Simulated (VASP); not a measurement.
Input of a VASP 6.6.1 run:

The input POSCAR:

```
WSe2
1.0
    3.3179375931      0.0000000000      0.0000000000
   -1.6589687966      2.8734182438      0.0000000000
    0.0000000000      0.0000000000     16.6581424200
W Se
1 2
Direct
    0.0000000000      0.0000000000      0.0000000000
    0.3629043030      0.7258086060      0.1086388725
    0.3333333333      0.6666666667      0.9002134800
```

Contents of INCAR.step1:

```
PREC     = Accurate       # precision mode
ENCUT    = 520            # plane-wave cutoff, eV
ISMEAR   = 0              # smearing method
SIGMA    = 0.05           # smearing width, eV
LREAL    = False          # projectors in reciprocal space
LASPH    = True           # aspherical terms in the spheres
NELM     = 80             # most SCF steps
NBANDS   = 20             # bands
GGA      = PE             # functional
ALGO     = Normal         # electronic algorithm
EDIFF    = 1E-4           # SCF threshold, eV
LWAVE    = True           # write WAVECAR
LCHARG   = False          # write CHGCAR
```

Contents of INCAR.step2:

```
PREC     = Accurate       # precision mode
ENCUT    = 520            # plane-wave cutoff, eV
EDIFF    = 1E-7           # SCF threshold, eV
ISMEAR   = 0              # smearing method
SIGMA    = 0.05           # smearing width, eV
LREAL    = False          # projectors in reciprocal space
LASPH    = True           # aspherical terms in the spheres
NELM     = 80             # most SCF steps
ALGO     = Normal         # electronic algorithm
ISIF     = 2              # what is computed and relaxed
LWAVE    = False          # write WAVECAR
LCHARG   = True           # write CHGCAR
METAGGA  = R2SCAN         # meta-GGA
LMIXTAU  = True         
LELF     = True           # ELF
LVHAR    = True         
NBANDS   = 20             # bands
ISTART   = 1
```

The input KPOINTS:

```
regular mesh
0
Gamma
  12 12 2
```

Potentials or basis: VASP PAW PBE potentials, release 64 (W_sv, Se).

Command:

```console
$ cat potpaw_PBE.64/W_sv/POTCAR potpaw_PBE.64/Se/POTCAR > POTCAR
$ cp INCAR.step1 INCAR
$ mpirun -np 1 vasp_std > vasp.out
$ cp INCAR.step2 INCAR
$ mpirun -np 1 vasp_std > vasp.out
```

Task: Estimate the band gap on the k mesh.

Result: 1.53 eV (least direct gap 1.76 eV).

Task: Predict the largest force.

Result: 2.091 eV/Å.

Forces in eV/Å, atoms in the order of the input:
```
W    0.000  1.068  1.626
Se   0.000 -0.984 -1.845
Se   0.000 -0.084  0.219
```

Caveat: the cell differs from its parent crystal (atom 2 (Se) moved -0.225 Å towards its neighbour atom 1 (W) at 2.536 Å); there is no dipole correction, which matters where the two faces differ; the PAW data sets were made with another functional, which shifts forces and pressure a little; spin-orbit coupling is left out, which moves the levels of the heavy elements.

Timing: the r2SCAN single point behind this (3 atoms in its input) took 22 min of wall time on one MPI rank of AMD EPYC 7R13 (Zen 3). The host was shared, so the time is rough.
